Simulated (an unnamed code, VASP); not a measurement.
Cr in VASP and in the unnamed code

```
Cr
1.0
     0.00000    1.99457    4.34574
     1.39204    0.00000    4.34574
     1.39204    1.99457    0.00000
Cr
2
Cartesian
  1.3920 1.9946 1.1454
  1.3920 1.9946 7.5461
```

Alike in both runs: functional PBE; k mesh 8 × 8 × 8; occupations gaussian, width 0.1 eV; no spin polarisation.

The unnamed code relaxed the structure, and its values are those at the end. VASP's run is a single point on that final structure, the one shown.

```csv
,VASP,unnamed code
version,VASP 6.6.1,unnamed code
potentials or method,"VASP PAW PBE potentials, release 64 (Cr_pv)","scalar-relativistic, plane waves, PAW"
plane-wave cutoff (eV),520,420
valence electrons in the cell,24,28
```

|  | VASP | unnamed code | unnamed code less VASP |
| --- | --- | --- | --- |
| gap on the k mesh at the Fermi level (eV) | none | none | - |
| pressure (GPa) | -0.4 | 0.0 | +0.36 |
| rms of the force components (eV/Å) | 0.005 | 0.005 | +0.0005 |

A gap of «none» marks a metal or a gap that the smearing closes. VASP's potentials hold 24 valence electrons a cell and the unnamed code's 28, so a difference there can come from the potentials and not from the codes.
